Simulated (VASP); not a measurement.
Write the native input for VASP 6.6.1 that does the following.

| Quantity | Value |
| --- | --- |
| Task | single point |
| Functional | RPBE |
| Potentials or basis | VASP PAW PBE potentials, release 64 (Ca_sv, O) |
| Cutoff | 600 eV |
| k mesh | 6 × 6 × 6 |
| Occupations | gaussian, width 0.01 eV |
| Spin | no spin polarisation |
| Dipole correction | no |
| Further INCAR settings | ALGO = Normal; EDIFF = 1e-06; NBANDS = 15 |

The structure of CaO lies in POSCAR:

```
CaO
1.0
    0.0000000000      2.4065000000      2.4065000000
    2.4065000000      0.0000000000      2.4065000000
    2.4065000000      2.4065000000      0.0000000000
Ca O
1 1
Direct
    0.0000000000      0.0000000000      0.0000000000
    0.5000000000      0.5000000000      0.5000000000
```

One way to write it, as run:

INCAR

```
PREC = Accurate
ENCUT = 600
EDIFF = 1E-6
ISMEAR = 0
SIGMA = 0.01
LREAL = F
LASPH = T
NELM = 120
ALGO = Normal
ISIF = 2
LWAVE = F
LCHARG = F
GGA = RP
NBANDS = 15
GGA_COMPAT = F
```

KPOINTS

```
Automatic mesh
0
Gamma
  6 6 6
```

Potentials or basis: VASP PAW PBE potentials, release 64 (Ca_sv, O).

Command:

```console
$ cat potpaw_PBE.64/Ca_sv/POTCAR potpaw_PBE.64/O/POTCAR > POTCAR
$ mpirun -np 1 vasp_std > vasp.out
```

Results of the run:

```yaml
Pressure: 5.4 GPa
Band_gap_on_the_k_mesh: 3.75 eV (least direct gap 4.12 eV)
```

Caveat: the cell stands under pressure; the PAW data sets were made with another functional, which shifts forces and pressure a little.

It took 7.6 s on 1 thread of AMD EPYC 7R13 Processor (Zen 3), on a shared host, peak memory 0.12 GiB.
